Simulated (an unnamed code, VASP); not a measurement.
**One calculation of MgBrF, two programs**

Contents of INCAR:

```
SYSTEM = MgBrF
  PREC = Accurate
  ENCUT = 520
  EDIFF = 1E-6
  ISMEAR = 0
  SIGMA = 0.01
  LREAL = .FALSE.
  LASPH = .TRUE.
  NELM = 100
  ALGO = Normal
  ISIF = 2
  LWAVE = .FALSE.
  LCHARG = .TRUE.
  LDIPOL = .TRUE.
  IDIPOL = 3
  DIPOL = 0.5 0.5 0.306
  LELF = .TRUE.
  LVHAR = .TRUE.
  LVACPOTAV = .TRUE.
  NBANDS = 15
```

The input KPOINTS:

```
regular mesh
0
G
  12 12 1
  0 0 0
```

The input POSCAR:

```
MgBrF
1.0
    3.4048684003      0.0000000000      0.0000000000
   -1.7024342001      2.9487025312      0.0000000000
    0.0000000000      0.0000000000     29.3741521600
Mg F Br
1 1 1
Direct
    0.3333333333      0.6666666667      0.3151533568
    0.6666666667      0.3333333333      0.3491493687
    0.6666666667      0.3333333333      0.2548727406
```

Input for the unnamed code:

```yaml
crystal:
  lattice:
    - [3.4048684003, 0.0, 0.0]
    - [-1.7024342001, 2.9487025312, 0.0]
    - [0.0, 0.0, 29.37415216]
  atoms:
    - { symbol: Mg, position: [0.3333333333, 0.6666666667, 0.3151533568] }
    - { symbol: F, position: [0.6666666667, 0.3333333333, 0.3491493687] }
    - { symbol: Br, position: [0.6666666667, 0.3333333333, 0.2548727406] }
  periodic: [true, true, false]
kpoints:
  mp_grid: { grid: [12, 12, 1] }
  band_path:
    path: [[0.0, 0.0, 0.0], [0.5, 0.0, 0.0], [0.3333333333, 0.3333333333, 0.0]]
    npoints: 1
hamiltonian:
  xc: lda
scf:
  occupations: { method: fixed }
  n_extra_bands: 4
output:
  forces: true
  stress: true
  eigenvalues: true
```

Alike in both runs: task single point; functional LDA; k mesh 12 × 12 × 1; no spin polarisation.

|  | VASP | unnamed code |
| --- | --- | --- |
| version | VASP 6.6.1 | unnamed code |
| potentials or method | VASP PAW LDA potentials, release 64 (Mg, F, Br) | plane waves, PAW |
| plane-wave cutoff (eV) | 520 | 420 |
| occupations | gaussian, width 0.01 eV | fixed |
| valence electrons in the cell | 16 | 24 |

The unnamed code gave:

```
gap on the k mesh at the Fermi level (eV) : 1.78
rms of the force components (eV/Å)        : 0.117
```

**Question.** Estimate VASP's values.

**Answer.** gap on the k mesh at the Fermi level (eV): 1.76; rms of the force components (eV/Å): 0.131.

LDA's correlation is that of Perdew and Zunger in VASP and of Perdew and Wang (1992) in the unnamed code. Atom by atom the forces differ by 0.013 eV/Å (rms over components). VASP's potentials hold 16 valence electrons a cell and the unnamed code's 24, so a difference there can come from the potentials and not from the codes.

Cost of the runs:

- unnamed code: 3.1 s of wall time on 4 threads of an Arm Neoverse V2, started by `dft run input.yaml --threads 4 --pin off --max-ram 5529MiB --backend cpu --events-out ev --progress --plain --runs-dir out`.

Each time is that of a single run on a host shared with other jobs, which can slow it. A time includes anything else that the run computed. The unnamed code was a development build. These times show the scale of the cost.
